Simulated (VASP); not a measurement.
# CsTl3Pb (Pm-3m) in VASP: single point with PBE

Aim: the single point of CsTl3Pb with PBE.

Program: VASP 6.6.1. These are calculated values, not measurements. Logs are shortened: lines on timing, memory, paths and dates and some standing lists are left out, and cuts for length are marked.

### Step 1. The cell of the first run

It takes space group Pm-3m (No. 221, cubic). Conventional cell: a = 5.817 Å, b = 5.817 Å, c = 5.817 Å, α = 90.00°, β = 90.00°, γ = 90.00°. Tl (site symmetry 4/mmm) has 2 Pb at 2.91 Å within 3.8 Å. Pb (site symmetry m-3m) has 6 Tl at 2.91 Å within 3.8 Å. Within 5.4 Å of Cs (site symmetry m-3m) lie 12 Tl at 4.11 Å and 8 Pb at 5.04 Å.

### Step 2. Single point, PBE

File POSCAR:

```
CsTl3Pb
1.0
    5.8172560000      0.0000000000      0.0000000000
    0.0000000000      5.8172560000      0.0000000000
    0.0000000000      0.0000000000      5.8172560000
Tl Pb Cs
3 1 1
Direct
    0.0000000000      0.5000000000      0.5000000000
    0.5000000000      0.0000000000      0.5000000000
    0.5000000000      0.5000000000      0.0000000000
    0.5000000000      0.5000000000      0.5000000000
    0.0000000000      0.0000000000      0.0000000000
```

File INCAR.step1:

```
PREC = Accurate
ENCUT = 400
EDIFF = 1E-6
ISMEAR = -5
SIGMA = 0.1
LREAL = F
LASPH = T
NELM = 120
ALGO = Normal
ISIF = 2
LWAVE = F
LCHARG = T
GGA = PE
NBANDS = 39
GGA_COMPAT = F
NEDOS = 2001
LORBIT = 11
```

File KPOINTS.step1:

```
regular mesh
0
Gamma
  5 5 5
```

File INCAR.step2:

```
PREC = Accurate
ENCUT = 400
EDIFF = 1E-6
ISMEAR = -5
SIGMA = 0.1
LREAL = F
LASPH = T
NELM = 120
ALGO = Normal
ISIF = 2
LWAVE = F
LCHARG = F
GGA = PE
LORBIT = 11
NBANDS = 39
NEDOS = 1001
ICHARG = 11
GGA_COMPAT = F
```

File KPOINTS.step2:

```
regular mesh
0
Gamma
  8 8 8
```

Potentials or basis: VASP PAW PBE potentials, release 64 (Tl_d, Pb_d, Cs_sv).

Launch:

```bash
> cat potpaw_PBE.64/Tl_d/POTCAR potpaw_PBE.64/Pb_d/POTCAR potpaw_PBE.64/Cs_sv/POTCAR > POTCAR
> cp INCAR.step1 INCAR
> cp KPOINTS.step1 KPOINTS
> mpirun -np 1 vasp_std > vasp.out
> cp INCAR.step2 INCAR
> cp KPOINTS.step2 KPOINTS
> mpirun -np 1 vasp_std > vasp.out
```

OUTCAR:

```text
PREC = Accurate
   ENCUT = 400
   EDIFF = 1E-6
   ISMEAR = -5
   LREAL = F
   LASPH = T
   NELM = 120
   ISIF = 2
   GGA = PE
   LORBIT = 11
   ICHARG = 11

 ion  position               nearest neighbor table
   1  0.000  0.500  0.500-   4 2.91   4 2.91   2 4.11   3 4.11   2 4.11   2 4.11   3 4.11   3 4.11
                             3 4.11   2 4.11
   2  0.500  0.000  0.500-   4 2.91   4 2.91   1 4.11   3 4.11   1 4.11   3 4.11   3 4.11   3 4.11
                             1 4.11   1 4.11
   3  0.500  0.500  0.000-   4 2.91   4 2.91   1 4.11   1 4.11   2 4.11   2 4.11   2 4.11   2 4.11
                             1 4.11   1 4.11
   4  0.500  0.500  0.500-   1 2.91   2 2.91   3 2.91   3 2.91   2 2.91   1 2.91
   5  0.000  0.000  0.000-

  LATTYP: Found a simple cubic cell.
 ALAT       =     5.8172560000

  Lattice vectors:

 A1 = (   5.8172560000,   0.0000000000,   0.0000000000)
 A2 = (   0.0000000000,   5.8172560000,   0.0000000000)
 A3 = (   0.0000000000,   0.0000000000,   5.8172560000)

Analysis of symmetry for initial positions (statically):
=====================================================================
 Subroutine PRICEL returns:
 Original cell was already a primitive cell.

 Routine SETGRP: Setting up the symmetry group for a
 simple cubic supercell.

 Subroutine GETGRP returns: Found 48 space group operations
 (whereof 48 operations were pure point group operations)
 out of a pool of 48 trial point group operations.

The static configuration has the point symmetry O_h .

Analysis of symmetry for dynamics (positions and initial velocities):
=====================================================================
 Subroutine PRICEL returns:
 Original cell was already a primitive cell.

 Routine SETGRP: Setting up the symmetry group for a
 simple cubic supercell.

 Subroutine GETGRP returns: Found 48 space group operations
 (whereof 48 operations were pure point group operations)
 out of a pool of 48 trial point group operations.

The dynamic configuration has the point symmetry O_h .

 Subroutine INISYM returns: Found 48 space group operations
 (whereof 48 operations are pure point group operations),
 and found     1 'primitive' translations

----------------------------------------------------------------------------------------

                                     Primitive cell

  volume of cell :     196.8587

  direct lattice vectors                    reciprocal lattice vectors
     5.817256000  0.000000000  0.000000000     0.171902354  0.000000000  0.000000000
     0.000000000  5.817256000  0.000000000     0.000000000  0.171902354  0.000000000
     0.000000000  0.000000000  5.817256000     0.000000000  0.000000000  0.171902354

  length of vectors
     5.817256000  5.817256000  5.817256000     0.171902354  0.171902354  0.171902354

  position of ions in fractional coordinates (direct lattice)
     0.000000000  0.500000000  0.500000000
     0.500000000  0.000000000  0.500000000
     0.500000000  0.500000000  0.000000000
     0.500000000  0.500000000  0.500000000
     0.000000000  0.000000000  0.000000000

  ion indices of the primitive-cell ions
   primitive index   ion index
                 1           1
                 2           2
                 3           3
                 4           4
                 5           5

----------------------------------------------------------------------------------------

 KPOINTS: regular mesh

Automatic generation of k-mesh.
 Grid dimensions read from file:
 generate k-points for:    8    8    8

 Generating k-lattice:

  Cartesian coordinates                     Fractional coordinates (reciprocal lattice)
     0.021487794  0.000000000  0.000000000     0.125000000  0.000000000  0.000000000
     0.000000000  0.021487794  0.000000000     0.000000000  0.125000000  0.000000000
     0.000000000  0.000000000  0.021487794     0.000000000  0.000000000  0.125000000

  Length of vectors
     0.021487794  0.021487794  0.021487794

  Shift w.r.t. Gamma in fractional coordinates (k-lattice)
     0.000000000  0.000000000  0.000000000

 TETIRR: Found    250 inequivalent tetrahedra from     3072

 Subroutine IBZKPT returns following result:
 ===========================================

 Found     35 irreducible k-points:

 Following reciprocal coordinates:
            Coordinates               Weight
  0.000000  0.000000  0.000000      1.000000
  0.125000  0.000000  0.000000      6.000000
  0.250000  0.000000  0.000000      6.000000
  0.375000  0.000000  0.000000      6.000000
  0.500000  0.000000  0.000000      3.000000
  0.125000  0.125000  0.000000     12.000000
[... 16 lines left out ...]
  0.375000  0.375000  0.125000     24.000000
  0.500000  0.375000  0.125000     24.000000
 [... further k-points ...]
   k-points           NKPTS =     35   k-points in BZ     NKDIM =     35   number of bands    NBANDS=     39
   number of dos      NEDOS =   1001   number of ions     NIONS =      5
   total plane-waves  NPLWV =  64000
   dimension x,y,z NGX =    40 NGY =   40 NGZ =   40
   dimension x,y,z NGXF=    80 NGYF=   80 NGZF=   80
   ions per type =               3   1   1
   NGX,Y,Z   is equivalent  to a cutoff of  11.43, 11.43, 11.43 a.u.
   NGXF,Y,Z  is equivalent  to a cutoff of  22.86, 22.86, 22.86 a.u.
 SYSTEM =  unknown system
   PREC   = accura    normal or accurate (medium, high low for compatibility)
   ISTART =      0    job   : 0-new  1-cont  2-samecut
   ICHARG =     11    charge: 1-file 2-atom 10-const
   ISPIN  =      1    spin polarized calculation?
   LNONCOLLINEAR =      F non collinear calculations
   LSORBIT =      F    spin-orbit coupling
   LASPH  =      T    aspherical Exc in radial PAW
   ENCUT  =  400.0 eV  29.40 Ry    5.42 a.u.   9.49  9.49  9.49*2*pi/ulx,y,z
   NELM   =    120;   NELMIN=  2; NELMDL=  0     # of ELM steps
   EDIFF  = 0.1E-05   stopping-criterion for ELM
   LREAL  =      F    real-space projection
[... 7 lines left out ...]
   TEBEG  =    0.0;   TEEND  =   0.0 temperature during run
   PSTRESS=    0.0 pullay stress
   NELECT =      62.0000    total number of electrons
   NUPDOWN=      -1.0000    fix difference up-down
   EMIN   =  10.00;   EMAX   =-10.00  energy-range for DOS
   EFERMI =   0.00;   METHOD = LEGACY
   ISMEAR =    -5;   SIGMA  =   0.10  broadening in eV -4-tet -1-fermi 0-gaus
   EFERMI_NEDOS =   21; number of points for ismear=-14 and -15
   IALGO  =     38    algorithm
   IMIX   =      4    mixing-type and parameters
     AMIX     =   0.40;   BMIX     =  1.00
     AMIX_MAG =   1.60;   BMIX_MAG =  1.00
  volume/ion in A,a.u.               =      39.37       265.69
  Fermi-wavevector in a.u.,A,eV,Ry     =   1.113834  2.104841 16.879750  1.240627
  Thomas-Fermi vector in A             =   2.250423
   LORBIT       =     11    0 simple, 1 ext, 2 COOP (PROOUT), +10 PAW based schemes
   GGA     = PE    functional components
   LHFCALC =     F    Hartree Fock is set to
   AEXX    =    0.0000 exact exchange contribution
   IVDW    =     0    specifies the selected vdW correction
   LEPSILON=     F    determine dielectric tensor
   LRPA    =     F    only Hartree local field effects (RPA)
 non-spin polarized calculation
 Fermi weights with tetrahedron method with Bloechl corrections
  energy-cutoff  :      400.00
  volume of cell :      196.86
 maximum number of plane-waves:      3608
 NGX is ok and might be reduce to    40

 number of electron      61.9999973 magnetization

 Free energy of the ion-electron system (eV)
  ---------------------------------------------------
  ext. energy  EPLUGINS =         0.00000000
  ---------------------------------------------------
  free energy    TOTEN  =        -9.95482536 eV

  energy without entropy =       -9.95482536  energy(sigma->0) =       -9.95482536

 E-fermi :   4.2701     XC(G=0):  -8.6241

 val. band max:        4.3936035717   @ k =   0.3750   0.3750   0.1250
 cond. band min:       4.2189637810   @ k =   0.2500   0.2500   0.0000
 fundamental gap:     -0.1746397907
 Fermi energy:         4.2700888916

 k-point     1 :       0.0000    0.0000    0.0000
  band No.  band energies     occupation
      1     -18.3503      2.00000
      2     -13.0020      2.00000
      3     -13.0020      2.00000
      4     -12.8115      2.00000
      5     -12.8115      2.00000
      6     -12.8115      2.00000
[... 31 lines left out ...]
     38       7.3248      0.00000
     39       7.3248      0.00000

 k-point     2 :       0.1250    0.0000    0.0000
  band No.  band energies     occupation
      1     -18.3501      2.00000
      2     -13.0019      2.00000
      3     -12.9924      2.00000
      4     -12.8115      2.00000
      5     -12.8103      2.00000
      6     -12.8103      2.00000
[... 31 lines left out ...]
     38       7.4845      0.00000
     39       7.9936      0.00000

 k-point     3 :       0.2500    0.0000    0.0000
  band No.  band energies     occupation
      1     -18.3496      2.00000
      2     -13.0019      2.00000
      3     -12.9691      2.00000
      4     -12.8114      2.00000
      5     -12.8074      2.00000
      6     -12.8074      2.00000
[... 832 lines left out ...]
 k-point    23 :       0.3750    0.3750    0.1250
  band No.  band energies     occupation
      1     -18.3480      2.00000
      2     -12.9642      2.00000
      3     -12.9152      2.00000
      4     -12.8032      2.00000
      5     -12.8032      2.00000
      6     -12.7976      2.00000
[... 31 lines left out ...]
     38       8.5172      0.00000
     39       9.0452      0.00000

 k-point    24 :       0.5000    0.3750    0.1250
  band No.  band energies     occupation
      1     -18.3478      2.00000
      2     -12.9621      2.00000
      3     -12.9072      2.00000
      4     -12.8032      2.00000
      5     -12.8020      2.00000
      6     -12.7964      2.00000
[... 31 lines left out ...]
     38       8.0867      0.00000
     39       8.5623      0.00000

 [... further k-points ...]

------------------------ aborting loop because EDIFF is reached ----------------------------------------

  FORCE on cell =-STRESS in cart. coord.  units (eV):
  Direction    XX          YY          ZZ          XY          YZ          ZX
  --------------------------------------------------------------------------------------
  -------------------------------------------------------------------------------------
  Total        5.3191155      5.3191155      5.3191155     -0.0000000     -0.0000000      0.0000000
  in kB       43.2907861     43.2907861     43.2907861     -0.0000000     -0.0000000      0.0000000
  external PRESSURE =      43.2907861 kB  Pullay stress =       0.0000000 kB

 VOLUME and BASIS-vectors are now :
 -----------------------------------------------------------------------------
  energy-cutoff  :      400.00
  volume of cell :      196.86
      direct lattice vectors                 reciprocal lattice vectors
     5.817256000  0.000000000  0.000000000     0.171902354  0.000000000  0.000000000
     0.000000000  5.817256000  0.000000000     0.000000000  0.171902354  0.000000000
     0.000000000  0.000000000  5.817256000     0.000000000  0.000000000  0.171902354

 POSITION                                       TOTAL-FORCE (eV/Angst)
 -----------------------------------------------------------------------------------
      0.00000      2.90863      2.90863         0.000000      0.000000      0.000000
      2.90863      0.00000      2.90863         0.000000      0.000000      0.000000
      2.90863      2.90863      0.00000         0.000000      0.000000      0.000000
      2.90863      2.90863      2.90863         0.000000      0.000000      0.000000
      0.00000      0.00000      0.00000         0.000000      0.000000      0.000000
 -----------------------------------------------------------------------------------
    total drift:                               -0.000000      0.000000     -0.000000

  FREE ENERGIE OF THE ION-ELECTRON SYSTEM (eV)
  ---------------------------------------------------
  free  energy   TOTEN  =        -9.9548253561 eV

  energy  without entropy=       -9.9548253561  energy(sigma->0) =       -9.95482536

 total charge

# of ion       s       p       d       tot
------------------------------------------
    1        1.197   0.433   9.628  11.258
    2        1.197   0.433   9.628  11.258
    3        1.197   0.433   9.628  11.258
    4        1.366   0.929   9.833  12.129
    5        1.855   4.687   0.035   6.577
--------------------------------------------------
tot          6.810   6.916  38.753  52.479
```

Run time: 3.1 min. Hardware: 1 thread of Intel Xeon 8481C, shared host; peak memory 0.33 GiB.

What came out:

```
Valence electrons inside the program's atomic spheres : Tl 11.26; Pb 12.13; Cs 6.58
```

Caveat: spin-orbit coupling is left out, which moves the levels of the heavy elements; tetrahedron occupations give inexact forces and stress in metals.
